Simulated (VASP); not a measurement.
# NbSeS in VASP: notebook, part 2 of 2

VASP 6.6.1. Earlier steps stand in the parts before.

## Step 3: Single point, PBE+D3(BJ) (biaxial strain -0.020, then relaxed in part)

File INCAR:

```
ALGO = Normal
DIPOL = 0.5 0.5 0.500
EDIFF = 1E-6
ENCUT = 400
GGA = PE
GGA_COMPAT = False
IDIPOL = 3
ISIF = 2
ISMEAR = 0
IVDW = 12
LASPH = True
LCHARG = False
LDIPOL = True
LREAL = False
LWAVE = False
NBANDS = 20
NELM = 120
NELMDL = -8
PREC = Accurate
SIGMA = 0.1
```

File KPOINTS:

```
k-points
0
Gamma
  15 15 1
```

File POSCAR:

```
NbSeS
1.0
    3.3098216220      0.0000000000      0.0000000000
   -1.6549108110      2.8663896067      0.0000000000
    0.0000000000      0.0000000000     32.0000000000
Nb S Se
1 1 1
Direct
    0.0000000000      0.0000000000      0.5022996766
    0.3333333333      0.6666666667      0.5502484598
    0.3333333333      0.6666666667      0.4474518634
```

Potentials or basis: VASP PAW PBE potentials, release 64 (Nb_sv, S, Se).

Launch:

```console
cat potpaw_PBE.64/Nb_sv/POTCAR potpaw_PBE.64/S/POTCAR potpaw_PBE.64/Se/POTCAR > POTCAR
mpirun -np 1 vasp_std > vasp.out
```

OUTCAR:

```text
EDIFF = 1E-6
   ENCUT = 400
   GGA = PE
   ISIF = 2
   ISMEAR = 0
   IVDW = 12
   LASPH = True
   LREAL = False
   NELM = 120
   NELMDL = -8
   PREC = Accurate
 IVDW          = 12

 ion  position               nearest neighbor table
   1  0.000  0.000  0.502-   2 2.45   2 2.45   2 2.45   3 2.59   3 2.59   3 2.59
   2  0.333  0.667  0.550-   1 2.45   1 2.45   1 2.45
   3  0.333  0.667  0.447-   1 2.59   1 2.59   1 2.59

  LATTYP: Found a hexagonal cell.
 ALAT       =     3.3098216220
 C/A-ratio  =     9.6681947412

  Lattice vectors:

 A1 = (   3.3098216220,   0.0000000000,   0.0000000000)
 A2 = (  -1.6549108110,   2.8663896067,   0.0000000000)
 A3 = (   0.0000000000,   0.0000000000,  32.0000000000)

Analysis of symmetry for initial positions (statically):
=====================================================================
 Subroutine PRICEL returns:
 Original cell was already a primitive cell.

 Routine SETGRP: Setting up the symmetry group for a
 hexagonal supercell.

 Subroutine GETGRP returns: Found  6 space group operations
 (whereof  6 operations were pure point group operations)
 out of a pool of 24 trial point group operations.

The static configuration has the point symmetry C_3v.

Analysis of symmetry for dynamics (positions and initial velocities):
=====================================================================
 Subroutine PRICEL returns:
 Original cell was already a primitive cell.

 Routine SETGRP: Setting up the symmetry group for a
 hexagonal supercell.

 Subroutine GETGRP returns: Found  6 space group operations
 (whereof  6 operations were pure point group operations)
 out of a pool of 24 trial point group operations.

The dynamic configuration has the point symmetry C_3v.

 Subroutine INISYM returns: Found  6 space group operations
 (whereof  6 operations are pure point group operations),
 and found     1 'primitive' translations

----------------------------------------------------------------------------------------

                                     Primitive cell

  volume of cell :     303.5916

  direct lattice vectors                    reciprocal lattice vectors
     3.309821622  0.000000000  0.000000000     0.302131086  0.174435464  0.000000000
    -1.654910811  2.866389607  0.000000000     0.000000000  0.348870927  0.000000000
     0.000000000  0.000000000 32.000000000     0.000000000  0.000000000  0.031250000

  length of vectors
     3.309821622  3.309821622 32.000000000     0.348870927  0.348870927  0.031250000

  position of ions in fractional coordinates (direct lattice)
     0.000000000  0.000000000  0.502299677
     0.333333333  0.666666667  0.550248460
     0.333333333  0.666666667  0.447451863

  ion indices of the primitive-cell ions
   primitive index   ion index
                 1           1
                 2           2
                 3           3

----------------------------------------------------------------------------------------

 KPOINTS: k-points

Automatic generation of k-mesh.
 Grid dimensions read from file:
 generate k-points for:   15   15    1

 Generating k-lattice:

  Cartesian coordinates                     Fractional coordinates (reciprocal lattice)
     0.020142072  0.011629031  0.000000000     0.066666667  0.000000000  0.000000000
     0.000000000  0.023258062  0.000000000     0.000000000  0.066666667  0.000000000
     0.000000000  0.000000000  0.031250000     0.000000000  0.000000000  1.000000000

  Length of vectors
     0.023258062  0.023258062  0.031250000

  Shift w.r.t. Gamma in fractional coordinates (k-lattice)
     0.000000000  0.000000000  0.000000000

 Subroutine IBZKPT returns following result:
 ===========================================

 Found     27 irreducible k-points:

 Following reciprocal coordinates:
            Coordinates               Weight
  0.000000  0.000000  0.000000      1.000000
  0.066667 -0.000000  0.000000      6.000000
  0.133333  0.000000  0.000000      6.000000
  0.200000  0.000000  0.000000      6.000000
  0.266667  0.000000  0.000000      6.000000
  0.333333 -0.000000  0.000000      6.000000
[... 16 lines left out ...]
  0.333333  0.200000  0.000000     12.000000
  0.400000  0.200000  0.000000      6.000000
 [... further k-points ...]
   k-points           NKPTS =     27   k-points in BZ     NKDIM =     27   number of bands    NBANDS=     20
   number of dos      NEDOS =    301   number of ions     NIONS =      3
   total plane-waves  NPLWV = 120960
   dimension x,y,z NGX =    24 NGY =   24 NGZ =  210
   dimension x,y,z NGXF=    48 NGYF=   48 NGZF=  420
   ions per type =               1   1   1
   NGX,Y,Z   is equivalent  to a cutoff of  12.05, 12.05, 10.91 a.u.
   NGXF,Y,Z  is equivalent  to a cutoff of  24.11, 24.11, 21.82 a.u.
 SYSTEM =  unknown system
   PREC   = accura    normal or accurate (medium, high low for compatibility)
   ISTART =      0    job   : 0-new  1-cont  2-samecut
   ICHARG =      2    charge: 1-file 2-atom 10-const
   ISPIN  =      1    spin polarized calculation?
   LNONCOLLINEAR =      F non collinear calculations
   LSORBIT =      F    spin-orbit coupling
   LASPH  =      T    aspherical Exc in radial PAW
   ENCUT  =  400.0 eV  29.40 Ry    5.42 a.u.   5.40  5.40 52.18*2*pi/ulx,y,z
   NELM   =    120;   NELMIN=  2; NELMDL= -8     # of ELM steps
   EDIFF  = 0.1E-05   stopping-criterion for ELM
   LREAL  =      F    real-space projection
   EDIFFG = 0.1E-04   stopping-criterion for IOM
   NSW    =      0    number of steps for IOM
   IBRION =     -1    ionic relax: 0-MD 1-quasi-New 2-CG
   NFREE  =      0    steps in history (QN), initial steepest desc. (CG)
   ISIF   =      2    stress and relaxation
   ISYM   =      2    0-nonsym 1-usesym 2-fastsym
   POTIM  = 0.5000    time-step for ionic-motion
   TEBEG  =    0.0;   TEEND  =   0.0 temperature during run
   PSTRESS=    0.0 pullay stress
   NELECT =      25.0000    total number of electrons
   NUPDOWN=      -1.0000    fix difference up-down
   EMIN   =  10.00;   EMAX   =-10.00  energy-range for DOS
   EFERMI =   0.00;   METHOD = LEGACY
   ISMEAR =     0;   SIGMA  =   0.10  broadening in eV -4-tet -1-fermi 0-gaus
   EFERMI_NEDOS =   21; number of points for ismear=-14 and -15
   IALGO  =     38    algorithm
   IMIX   =      4    mixing-type and parameters
     AMIX     =   0.40;   BMIX     =  1.00
     AMIX_MAG =   1.60;   BMIX_MAG =  1.00
  volume/ion in A,a.u.               =     101.20       682.91
  Fermi-wavevector in a.u.,A,eV,Ry     =   0.712238  1.345934  6.901996  0.507282
  Thomas-Fermi vector in A             =   1.799560
   LORBIT       =      0    0 simple, 1 ext, 2 COOP (PROOUT), +10 PAW based schemes
   GGA     = PE    functional components
   LHFCALC =     F    Hartree Fock is set to
   AEXX    =    0.0000 exact exchange contribution
   IVDW    =    12    specifies the selected vdW correction
   LEPSILON=     F    determine dielectric tensor
   LRPA    =     F    only Hartree local field effects (RPA)
 non-spin polarized calculation
 Gauss-broadening in eV      SIGMA  =   0.10
  energy-cutoff  :      400.00
  volume of cell :      303.59
 maximum number of plane-waves:      5649
 NGX is ok and might be reduce to    24
   NGX = 11   NGY = 11   NGZ =105

 number of electron      24.9999997 magnetization

 dipolmoment           0.000000      0.000000      0.013515 electrons x Angstroem

 Free energy of the ion-electron system (eV)
  ---------------------------------------------------
  ext. energy  EPLUGINS =         0.00000000
  ---------------------------------------------------
  free energy    TOTEN  =       -20.65129450 eV

  energy without entropy =      -20.63596154  energy(sigma->0) =      -20.64362802

 E-fermi :  -3.2972     XC(G=0):  -2.4234

 val. band max:       -3.3055795689   @ k =   0.3333   0.1333   0.0000
 cond. band min:      -3.2937042491   @ k =   0.2667   0.2000   0.0000
 fundamental gap:      0.0118753198
 Fermi energy:        -3.2971659045

 k-point     1 :       0.0000    0.0000    0.0000
  band No.  band energies     occupation
      1     -58.1498      2.00000
      2     -34.2809      2.00000
      3     -34.0718      2.00000
      4     -34.0718      2.00000
      5     -17.0710      2.00000
      6     -15.9311      2.00000
[... 541 lines left out ...]
     19       5.1869      0.00000
     20       5.6185      0.00000

 [... further k-points ...]

------------------------ aborting loop because EDIFF is reached ----------------------------------------

 vacuum level on the upper side and lower side of the slab       (xc-potential included)         0.118        -0.135

 Edisp (eV)   -0.99795

 E8    (eV) :    -0.4541

  FORCE on cell =-STRESS in cart. coord.  units (eV):
  Direction    XX          YY          ZZ          XY          YZ          ZX
  --------------------------------------------------------------------------------------
  -------------------------------------------------------------------------------------
  Total       1.59267     1.59267    -0.10506     0.00000     0.00000     0.00000
  in kB       8.40515     8.40515    -0.55446     0.00000     0.00000     0.00000
  external pressure =        5.42 kB  Pullay stress =        0.00 kB

 VOLUME and BASIS-vectors are now :
 -----------------------------------------------------------------------------
  energy-cutoff  :      400.00
  volume of cell :      303.59
      direct lattice vectors                 reciprocal lattice vectors
     3.309821622  0.000000000  0.000000000     0.302131086  0.174435464  0.000000000
    -1.654910811  2.866389607  0.000000000     0.000000000  0.348870927  0.000000000
     0.000000000  0.000000000 32.000000000     0.000000000  0.000000000  0.031250000

 POSITION                                       TOTAL-FORCE (eV/Angst)
 -----------------------------------------------------------------------------------
      0.00000      0.00000     16.07359         0.000000     -0.000000      0.024764
     -0.00000      1.91093     17.60795        -0.000000      0.000000     -0.014239
     -0.00000      1.91093     14.31846        -0.000000      0.000000     -0.010525
 -----------------------------------------------------------------------------------
    total drift:                                0.000000     -0.000000     -0.000272

  FREE ENERGIE OF THE ION-ELECTRON SYSTEM (eV)
  ---------------------------------------------------
  free  energy   TOTEN  =       -21.6492396131 eV

  energy  without entropy=      -21.6339066516  energy(sigma->0) =      -21.64157313

 vacuum level on the upper side and lower side of the slab         2.466         2.207
```

Run time: 2.5 min. Hardware: 1 thread of Intel Xeon 6975P-C (Granite Rapids), shared host; peak memory 0.4 GiB.

What came out:

```
Free energy                : -21.6492 eV
Largest force              : 0.025 eV/Å
Band gap on the k mesh     : zero (an odd number of electrons rules out a gap without spin polarisation)
Dispersion energy per atom : -0.333 eV
```

Forces on the atoms (eV/Å):
```
Nb   0.000  0.000  0.025
S    0.000  0.000 -0.014
Se   0.000  0.000 -0.011
```

Levels at points of the mesh, in eV from the Fermi level:
```
           k point  band 8  band 9  band 10  band 11  band 12  band 13  band 14  band 15  band 16  band 17
(0.00, 0.00, 0.00)   -2.15   -2.15    -1.72    -0.66    -0.66     0.60     3.19     3.19     3.35     3.35
```

Caveat: the cell differs from its parent crystal (biaxial strain -0.020, then relaxed in part).

## Step 4: Single point, PBE+D3(BJ) (biaxial strain +0.020, then relaxed in part)

File INCAR:

```
ALGO = Normal ; DIPOL = 0.5 0.5 0.500
EDIFF = 1E-6 ; ENCUT = 400
GGA = PE ; GGA_COMPAT = F
IDIPOL = 3 ; ISIF = 2
ISMEAR = 0 ; IVDW = 12
LASPH = T ; LCHARG = T
LDIPOL = T ; LELF = T
LREAL = F ; LVACPOTAV = T
LVHAR = T ; LWAVE = F
NBANDS = 20 ; NELM = 120
NELMDL = -8 ; PREC = Accurate
SIGMA = 0.1
```

KPOINTS is that of step 3.

File POSCAR:

```
NbSeS
1.0
    3.4449163821      0.0000000000      0.0000000000
   -1.7224581910      2.9833851008      0.0000000000
    0.0000000000      0.0000000000     32.0000000000
Nb S Se
1 1 1
Direct
    0.0000000000      0.0000000000      0.5024388809
    0.3333333333      0.6666666667      0.5487579189
    0.3333333333      0.6666666667      0.4488032002
```

Potentials or basis: VASP PAW PBE potentials, release 64 (Nb_sv, S, Se).

Launch:

```console
cat potpaw_PBE.64/Nb_sv/POTCAR potpaw_PBE.64/S/POTCAR potpaw_PBE.64/Se/POTCAR > POTCAR
mpirun -np 1 vasp_std > vasp.out
```

OUTCAR:

```text
EDIFF = 1E-6
   ENCUT = 400
   GGA = PE
   ISIF = 2
   ISMEAR = 0
   IVDW = 12
   LASPH = T
   LREAL = F
   NELM = 120
   NELMDL = -8
   PREC = Accurate
 IVDW          = 12

 ion  position               nearest neighbor table
   1  0.000  0.000  0.502-   2 2.48   2 2.48   2 2.48   3 2.63   3 2.63   3 2.63
   2  0.333  0.667  0.549-   1 2.48   1 2.48   1 2.48
   3  0.333  0.667  0.449-   1 2.63   1 2.63   1 2.63

  LATTYP: Found a hexagonal cell.
 ALAT       =     3.4449163821
 C/A-ratio  =     9.2890498493

  Lattice vectors:

[... 749 lines left out ...]

  FORCE on cell =-STRESS in cart. coord.  units (eV):
  Direction    XX          YY          ZZ          XY          YZ          ZX
  --------------------------------------------------------------------------------------
  -------------------------------------------------------------------------------------
  Total      -1.72903    -1.72903    -0.10512    -0.00000     0.00000    -0.00000
  in kB      -8.42314    -8.42314    -0.51209    -0.00000     0.00000    -0.00000
  external pressure =       -5.79 kB  Pullay stress =        0.00 kB

 VOLUME and BASIS-vectors are now :
 -----------------------------------------------------------------------------
  energy-cutoff  :      400.00
  volume of cell :      328.88
      direct lattice vectors                 reciprocal lattice vectors
     3.444916382  0.000000000  0.000000000     0.290282808  0.167594857  0.000000000
    -1.722458191  2.983385101  0.000000000     0.000000000  0.335189714  0.000000000
     0.000000000  0.000000000 32.000000000     0.000000000  0.000000000  0.031250000

 POSITION                                       TOTAL-FORCE (eV/Angst)
 -----------------------------------------------------------------------------------
      0.00000      0.00000     16.07804         0.000000      0.000000      0.013812
     -0.00000      1.98892     17.56025         0.000000     -0.000000     -0.010408
     -0.00000      1.98892     14.36170        -0.000000      0.000000     -0.003403
 -----------------------------------------------------------------------------------
    total drift:                                0.000000     -0.000000      0.000022

  FREE ENERGIE OF THE ION-ELECTRON SYSTEM (eV)
  ---------------------------------------------------
  free  energy   TOTEN  =       -21.6495915867 eV

  energy  without entropy=      -21.6350116550  energy(sigma->0) =      -21.64230162

 vacuum level on the upper side and lower side of the slab         2.299         2.109
```

Wall time 2.9 min (1 thread of Intel Xeon 6975P-C (Granite Rapids), shared host); peak memory 0.41 GiB.

Results:

```
Free energy                : -21.6496 eV
Largest force              : 0.014 eV/Å
Band gap on the k mesh     : zero (an odd number of electrons rules out a gap without spin polarisation)
Dispersion energy per atom : -0.309 eV
```

Forces on the atoms (eV/Å):
```
Nb   0.000  0.000  0.014
S    0.000  0.000 -0.010
Se   0.000  0.000 -0.003
```

Levels at points of the mesh, in eV from the Fermi level:
```csv
k point,band 10,band 11,band 12,band 13,band 14,band 15
"(0.00, 0.00, 0.00)",-1.32,-0.98,-0.98,0.93,2.87,2.87
```

Caveat: the cell differs from its parent crystal (biaxial strain +0.020, then relaxed in part).

## Step 5: Single point, PBE+D3(BJ) (biaxial strain +0.040, then relaxed in part)

File INCAR:

```
ALGO = Normal
DIPOL = 0.5 0.5 0.500
EDIFF = 1E-6
ENCUT = 400
GGA = PE
GGA_COMPAT = F
IDIPOL = 3
ISIF = 2
ISMEAR = 0
IVDW = 12
LASPH = T
LCHARG = T
LDIPOL = T
LELF = T
LREAL = F
LVACPOTAV = T
LVHAR = T
LWAVE = F
NBANDS = 20
NELM = 120
NELMDL = -8
PREC = Accurate
SIGMA = 0.1
```

KPOINTS is that of step 4.

File POSCAR:

```
NbSeS
1.0
    3.5124637621      0.0000000000      0.0000000000
   -1.7562318811      3.0418828479      0.0000000000
    0.0000000000      0.0000000000     32.0000000000
Nb S Se
1 1 1
Direct
    0.0000000000      0.0000000000      0.5025336722
    0.3333333333      0.6666666667      0.5480542708
    0.3333333333      0.6666666667      0.4494120570
```

Launch:

```console
cat potpaw_PBE.64/Nb_sv/POTCAR potpaw_PBE.64/S/POTCAR potpaw_PBE.64/Se/POTCAR > POTCAR
mpirun -np 1 vasp_std > vasp.out
```

It took 2.7 min on 1 thread of Intel Xeon 6975P-C (Granite Rapids), shared host; peak memory 0.41 GiB.

It converged, with:

| Property | Result |
| --- | --- |
| Free energy | -21.5571 eV |
| Largest force | 0.011 eV/Å |
| Band gap on the k mesh | zero (an odd number of electrons rules out a gap without spin polarisation) |
| Dispersion energy per atom | -0.298 eV |

Forces in eV/Å, atoms in the order of the input:
```
Nb   0.000  0.000  0.011
S    0.000  0.000 -0.009
Se   0.000  0.000 -0.002
```

Levels at points of the mesh, in eV from the Fermi level:
```tsv
k point	band 9	band 10	band 11	band 12	band 13	band 14	band 15	band 16
(0.00, 0.00, 0.00)	-2.58	-1.14	-1.11	-1.11	1.05	2.72	2.72	3.04
```

Caveat: the cell differs from its parent crystal (biaxial strain +0.040, then relaxed in part).

## Step 6: The runs side by side

| cell | gap on the mesh (eV) | largest force (eV/Å) |
| --- | --- | --- |
| a = 3.242, b = 3.242, c = 32.000 Å, angles 90.0, 90.0, 120.0°, 3 atoms, biaxial strain -0.040, then relaxed in part | none | 0.03 |
| a = 3.310, b = 3.310, c = 32.000 Å, angles 90.0, 90.0, 120.0°, 3 atoms, biaxial strain -0.020, then relaxed in part | none | 0.02 |
| a = 3.445, b = 3.445, c = 32.000 Å, angles 90.0, 90.0, 120.0°, 3 atoms, biaxial strain +0.020, then relaxed in part | none | 0.01 |
| a = 3.512, b = 3.512, c = 32.000 Å, angles 90.0, 90.0, 120.0°, 3 atoms, biaxial strain +0.040, then relaxed in part | none | 0.01 |

Alike in all rows: task single point; level PBE+D3(BJ); potentials or basis VASP PAW PBE potentials, release 64 (Nb_sv, S, Se); no spin polarisation; k mesh 15 × 15 × 1; cutoff (eV) 400; smearing gaussian 0.1 eV.

Absolute energies hang on the potentials; compare differences alone.

The gap in the log of VASP goes by the Fermi energy; the results here count the filled bands.